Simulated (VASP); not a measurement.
# Cr (Cmcm) in VASP: relaxation of cell and atoms with PBE+D3(BJ)

Aim: the relaxation of cell and atoms of Cr with PBE+D3(BJ).

Program: VASP 6.6.1. These are calculated values, not measurements. Logs are shortened: lines on timing, memory, paths and dates and some standing lists are left out, and cuts for length are marked.

## (1) The cell of the first run

It takes space group Cmcm (No. 63, orthorhombic). The conventional cell has a = 2.294 Å, b = 4.934 Å, c = 4.064 Å, α = 90.00°, β = 90.00°, γ = 90.00°. Within 3.0 Å of Cr (site symmetry m2m) lie 12 Cr at 2.29 to 2.72 Å.

## (2) Relaxation of cell and atoms, PBE+D3(BJ)

Input file INCAR:

```
SYSTEM = Cr
PREC = Accurate
ENCUT = 600
EDIFF = 1E-7
ISMEAR = 0
SIGMA = 0.1
LREAL = .FALSE.
LASPH = .TRUE.
NELM = 100
ALGO = Normal
ISIF = 3
LWAVE = .FALSE.
LCHARG = .FALSE.
GGA = PE
IVDW = 12
IBRION = 2
NSW = 100
EDIFFG = -0.005
```

Input file KPOINTS:

```
Automatic mesh
0
G
  20 20 10
  0 0 0
```

Input file POSCAR:

```
Cr
1.0
    1.1470505050     -2.4670251200      0.0000000000
    1.1470505050      2.4670251200      0.0000000000
    0.0000000000      0.0000000000      4.0643107400
Cr
2
Direct
    0.1294674200      0.8705325800      0.7500000000
    0.8705325800      0.1294674200      0.2500000000
```

Potentials or basis: VASP PAW PBE potentials, release 64 (Cr_pv).

Started as:

```bash
> cat potpaw_PBE.64/Cr_pv/POTCAR > POTCAR
> mpirun -np 1 vasp_std > vasp.out
```

OUTCAR:

```text
SYSTEM = Cr
   PREC = Accurate
   ENCUT = 600
   EDIFF = 1E-7
   ISMEAR = 0
   LREAL = .FALSE.
   LASPH = .TRUE.
   NELM = 100
   ISIF = 3
   GGA = PE
   IVDW = 12
   IBRION = 2
   NSW = 100
   EDIFFG = -0.005
 IVDW          = 12

 ion  position               nearest neighbor table
   1  0.129  0.871  0.750-   2 2.40   2 2.40   2 2.62   2 2.62   2 2.62   2 2.62
   2  0.871  0.129  0.250-   1 2.40   1 2.40   1 2.62   1 2.62   1 2.62   1 2.62

  LATTYP: Found a base centered orthorhombic cell.
 ALAT       =     2.2941010100
 B/A-ratio  =     2.1507554456
 C/A-ratio  =     1.7716354782

  Lattice vectors:

 A1 = (   1.1470505050,  -2.4670251200,   0.0000000000)
 A2 = (   1.1470505050,   2.4670251200,   0.0000000000)
 A3 = (   0.0000000000,   0.0000000000,   4.0643107400)

Analysis of symmetry for initial positions (statically):
=====================================================================
 Subroutine PRICEL returns:
 Original cell was already a primitive cell.

 Routine SETGRP: Setting up the symmetry group for a
 base centered orthorhombic supercell.

 Subroutine GETGRP returns: Found  8 space group operations
 (whereof  4 operations were pure point group operations)
 out of a pool of  8 trial point group operations.

The static configuration has the point symmetry C_2h.
 The point group associated with its full space group is D_2h.

Analysis of symmetry for dynamics (positions and initial velocities):
=====================================================================
 Subroutine PRICEL returns:
 Original cell was already a primitive cell.

 Routine SETGRP: Setting up the symmetry group for a
 base centered orthorhombic supercell.

 Subroutine GETGRP returns: Found  8 space group operations
 (whereof  4 operations were pure point group operations)
 out of a pool of  8 trial point group operations.

The dynamic configuration has the point symmetry C_2h.
 The point group associated with its full space group is D_2h.

 Subroutine INISYM returns: Found  8 space group operations
 (whereof  4 operations are pure point group operations),
 and found     1 'primitive' translations

----------------------------------------------------------------------------------------

                                     Primitive cell

  volume of cell :      23.0024

  direct lattice vectors                    reciprocal lattice vectors
     1.147050505 -2.467025120  0.000000000     0.435900597 -0.202673250  0.000000000
     1.147050505  2.467025120  0.000000000     0.435900597  0.202673250  0.000000000
     0.000000000  0.000000000  4.064310740     0.000000000  0.000000000  0.246044179

  length of vectors
     2.720650254  2.720650254  4.064310740     0.480713820  0.480713820  0.246044179

  position of ions in fractional coordinates (direct lattice)
     0.129467420  0.870532580  0.750000000
     0.870532580  0.129467420  0.250000000

  ion indices of the primitive-cell ions
   primitive index   ion index
                 1           1
                 2           2

----------------------------------------------------------------------------------------

 KPOINTS: Automatic mesh

Automatic generation of k-mesh.
 Grid dimensions read from file:
 generate k-points for:   20   20   10

 Generating k-lattice:

  Cartesian coordinates                     Fractional coordinates (reciprocal lattice)
     0.021795030 -0.010133663  0.000000000     0.050000000 -0.000000000  0.000000000
     0.021795030  0.010133663  0.000000000    -0.000000000  0.050000000  0.000000000
     0.000000000  0.000000000  0.024604418     0.000000000  0.000000000  0.100000000

  Length of vectors
     0.024035691  0.024035691  0.024604418

  Shift w.r.t. Gamma in fractional coordinates (k-lattice)
     0.000000000  0.000000000  0.000000000

 Subroutine IBZKPT returns following result:
 ===========================================

 Found    666 irreducible k-points:

 Following reciprocal coordinates:
            Coordinates               Weight
  0.000000  0.000000  0.000000      1.000000
  0.050000  0.000000  0.000000      4.000000
  0.100000  0.000000  0.000000      4.000000
  0.150000  0.000000  0.000000      4.000000
  0.200000  0.000000  0.000000      4.000000
  0.250000  0.000000  0.000000      4.000000
[... 16 lines left out ...]
 -0.400000  0.050000  0.000000      4.000000
 -0.350000  0.050000  0.000000      4.000000
 [... further k-points ...]
   k-points           NKPTS =    666   k-points in BZ     NKDIM =    666   number of bands    NBANDS=     16
   number of dos      NEDOS =    301   number of ions     NIONS =      2
   total plane-waves  NPLWV =  18432
   dimension x,y,z NGX =    24 NGY =   24 NGZ =   32
   dimension x,y,z NGXF=    48 NGYF=   48 NGZF=   64
   ions per type =               2
   NGX,Y,Z   is equivalent  to a cutoff of  14.67, 14.67, 13.09 a.u.
   NGXF,Y,Z  is equivalent  to a cutoff of  29.33, 29.33, 26.18 a.u.
 SYSTEM =  Cr
   PREC   = accura    normal or accurate (medium, high low for compatibility)
   ISTART =      0    job   : 0-new  1-cont  2-samecut
   ICHARG =      2    charge: 1-file 2-atom 10-const
   ISPIN  =      1    spin polarized calculation?
   LNONCOLLINEAR =      F non collinear calculations
   LSORBIT =      F    spin-orbit coupling
   LASPH  =      T    aspherical Exc in radial PAW
   ENCUT  =  600.0 eV  44.10 Ry    6.64 a.u.   5.43  5.43  8.12*2*pi/ulx,y,z
   NELM   =    100;   NELMIN=  2; NELMDL= -5     # of ELM steps
   EDIFF  = 0.1E-06   stopping-criterion for ELM
   LREAL  =      F    real-space projection
   EDIFFG = -.5E-02   stopping-criterion for IOM
   NSW    =    100    number of steps for IOM
   IBRION =      2    ionic relax: 0-MD 1-quasi-New 2-CG
   NFREE  =      1    steps in history (QN), initial steepest desc. (CG)
   ISIF   =      3    stress and relaxation
   ISYM   =      2    0-nonsym 1-usesym 2-fastsym
   POTIM  = 0.5000    time-step for ionic-motion
   TEBEG  =    0.0;   TEEND  =   0.0 temperature during run
   PSTRESS=    0.0 pullay stress
   NELECT =      24.0000    total number of electrons
   NUPDOWN=      -1.0000    fix difference up-down
   EMIN   =  10.00;   EMAX   =-10.00  energy-range for DOS
   EFERMI =   0.00;   METHOD = LEGACY
   ISMEAR =     0;   SIGMA  =   0.10  broadening in eV -4-tet -1-fermi 0-gaus
   EFERMI_NEDOS =   21; number of points for ismear=-14 and -15
   IALGO  =     38    algorithm
   IMIX   =      4    mixing-type and parameters
     AMIX     =   0.40;   BMIX     =  1.00
     AMIX_MAG =   1.60;   BMIX_MAG =  1.00
  volume/ion in A,a.u.               =      11.50        77.61
  Fermi-wavevector in a.u.,A,eV,Ry     =   1.660431  3.137760 37.511698  2.757032
  Thomas-Fermi vector in A             =   2.747669
   LORBIT       =      0    0 simple, 1 ext, 2 COOP (PROOUT), +10 PAW based schemes
   GGA     = PE    functional components
   LHFCALC =     F    Hartree Fock is set to
   AEXX    =    0.0000 exact exchange contribution
   IVDW    =    12    specifies the selected vdW correction
   LEPSILON=     F    determine dielectric tensor
   LRPA    =     F    only Hartree local field effects (RPA)
 conjugate gradient relaxation of ions
 non-spin polarized calculation
 Gauss-broadening in eV      SIGMA  =   0.10
  energy-cutoff  :      600.00
  volume of cell :       23.00
 maximum number of plane-waves:       788
 NGX is ok and might be reduce to    24
   NGX = 11   NGY = 11   NGZ = 17

--------------------------------------- Ionic step        1  -------------------------------------------

 number of electron      23.9999990 magnetization

 Free energy of the ion-electron system (eV)
  ---------------------------------------------------
  ext. energy  EPLUGINS =         0.00000000
  ---------------------------------------------------
  free energy    TOTEN  =       -18.37357461 eV

  energy without entropy =      -18.35884758  energy(sigma->0) =      -18.36621110

------------------------ aborting loop because EDIFF is reached ----------------------------------------

 Edisp (eV)   -0.99432

 E8    (eV) :    -0.4420

  FORCE on cell =-STRESS in cart. coord.  units (eV):
  Direction    XX          YY          ZZ          XY          YZ          ZX
  --------------------------------------------------------------------------------------
  -------------------------------------------------------------------------------------
  Total      -0.00336    -0.42692     0.40645     0.00000    -0.00000     0.00000
  in kB      -0.23427   -29.73639    28.31049     0.00000    -0.00000     0.00000
  external pressure =       -0.55 kB  Pullay stress =        0.00 kB
[... 97 lines left out ...]
  FREE ENERGIE OF THE ION-ELECTRON SYSTEM (eV)
  ---------------------------------------------------
  free  energy   TOTEN  =       -19.3810850917 eV

  energy  without entropy=      -19.3650017741  energy(sigma->0) =      -19.37304343

[... ionic steps 4 to 7 ...]

--------------------------------------- Ionic step        8  -------------------------------------------

 number of electron      24.0000008 magnetization

------------------------ aborting loop because EDIFF is reached ----------------------------------------

 Edisp (eV)   -0.99788

 E8    (eV) :    -0.4437
[... 69 lines left out ...]
  energy  without entropy=      -19.3693474619  energy(sigma->0) =      -19.37711473

--------------------------------------- Ionic step       10  -------------------------------------------

 number of electron      24.0000008 magnetization

 Free energy of the ion-electron system (eV)
  ---------------------------------------------------
  ext. energy  EPLUGINS =         0.00000000
  ---------------------------------------------------
  free energy    TOTEN  =       -18.38940730 eV

  energy without entropy =      -18.37393700  energy(sigma->0) =      -18.38167215

 E-fermi :  11.0063     XC(G=0): -13.6797

 val. band max:       11.0058558057   @ k =   0.3000   0.1500   0.2000
 cond. band min:      11.0073656071   @ k =   0.3000   0.1000   0.1000
 fundamental gap:      0.0015098014
 Fermi energy:        11.0063466075

 k-point     1 :       0.0000    0.0000    0.0000
  band No.  band energies     occupation
      1     -32.4167      2.00000
      2     -31.8240      2.00000
      3     -31.6366      2.00000
      4     -31.5549      2.00000
      5     -31.3922      2.00000
      6     -31.3585      2.00000
[... 8 lines left out ...]
     15      12.0742      0.00000
     16      12.6371      0.00000
[... 420 lines left out ...]
  band No.  band energies     occupation
      1     -32.2844      2.00000
      2     -32.1691      2.00000
      3     -32.1326      2.00000
      4     -31.8936      2.00000
      5     -31.7192      2.00000
      6     -31.5967      2.00000
[... 8 lines left out ...]
     15      12.2602      0.00000
     16      12.7145      0.00000

 [... further k-points ...]

------------------------ aborting loop because EDIFF is reached ----------------------------------------

 Edisp (eV)   -0.99596

 E8    (eV) :    -0.4428

  FORCE on cell =-STRESS in cart. coord.  units (eV):
  Direction    XX          YY          ZZ          XY          YZ          ZX
  --------------------------------------------------------------------------------------
  -------------------------------------------------------------------------------------
  Total       0.00969    -0.00474    -0.00721     0.00000     0.00000     0.00000
  in kB       0.67588    -0.33069    -0.50295     0.00000     0.00000     0.00000
  external pressure =       -0.05 kB  Pullay stress =        0.00 kB
[... 17 lines left out ...]
  FREE ENERGIE OF THE ION-ELECTRON SYSTEM (eV)
  ---------------------------------------------------
  free  energy   TOTEN  =       -19.3853642170 eV

  energy  without entropy=      -19.3698939180  energy(sigma->0) =      -19.37762907

 reached required accuracy - stopping structural energy minimisation
```

Wall time 18 min (1 thread of AMD EPYC 9R14 (Zen 4), shared host); peak memory 0.36 GiB.

Results:

```yaml
Free_energy: -19.3854 eV
Relaxed_volume: 11.48 Å³/atom
Relaxed_cell: a = 2.666 Å, b = 2.666 Å, c = 4.180 Å, α = 90.00°, β = 90.00°, γ = 129.35°
Space_group_after_relaxing_to_0.05_Å: Cmcm (No. 63)
Energy_gained_by_relaxing: 8.7 meV/atom
Ionic_steps: 10
Pressure_after_relaxing: 0.0 GPa
Band_gap_on_the_k_mesh: zero (band 12 reaches 11.48 eV, above the bottom of band 13 at 10.50 eV)
Dispersion_energy_per_atom: -0.498 eV
```

The path:
```tsv
step	energy change (eV)	largest force (eV/Å)	pressure (GPa)	volume (Å³)
1	0.0000	0.1591	-0.06	23.00
2	-0.0083	0.1366	-0.12	22.99
3	-0.0132	0.1175	0.02	22.96
4	-0.0134	0.1088	0.12	22.95
5	-0.0158	0.0862	-0.16	22.98
6	-0.0159	0.0815	-0.21	22.99
7	-0.0174	0.0170	0.35	22.94
8	-0.0174	0.0030	0.46	22.93
9	-0.0170	0.0118	-1.22	23.08
10	-0.0175	0.0013	-0.01	22.97
```

Final structure:
```
Cr
1.0
     1.14030   -2.40948    0.00000
     1.14030    2.40948    0.00000
     0.00000    0.00000    4.17992
Cr
2
Direct
  0.13912 0.86088 0.75000
  0.86088 0.13912 0.25000
```

Levels at points of the mesh, in eV from the Fermi level:
| k point | band 8 | band 9 | band 10 | band 11 | band 12 | band 13 | band 14 | band 15 | band 16 |
| --- | --- | --- | --- | --- | --- | --- | --- | --- | --- |
| (0.00, 0.00, 0.00) | -4.31 | -2.09 | -1.84 | -0.43 | -0.22 | 0.52 | 0.97 | 1.07 | 1.63 |
| (0.50, 0.00, 0.00) | -3.83 | -3.76 | -1.31 | -0.20 | -0.13 | 0.25 | 2.13 | 2.20 | 2.39 |
| (0.50, 0.50, 0.00) | -3.51 | -2.94 | -2.19 | -1.84 | -1.39 | 0.65 | 2.29 | 2.67 | 2.72 |
| (0.00, 0.00, 0.50) | -5.62 | -1.93 | -1.93 | -1.33 | -1.33 | 0.66 | 0.66 | 0.97 | 0.97 |
| (0.50, 0.00, 0.50) | -4.14 | -2.42 | -2.42 | 0.25 | 0.25 | 1.31 | 1.31 | 2.52 | 2.52 |
| (0.50, 0.50, 0.50) | -4.34 | -2.78 | -2.78 | 0.47 | 0.47 | 1.59 | 1.59 | 2.48 | 2.48 |

Caveat: the run has no spin polarisation; pairwise dispersion overbinds metals, which lowers pressure and volume.
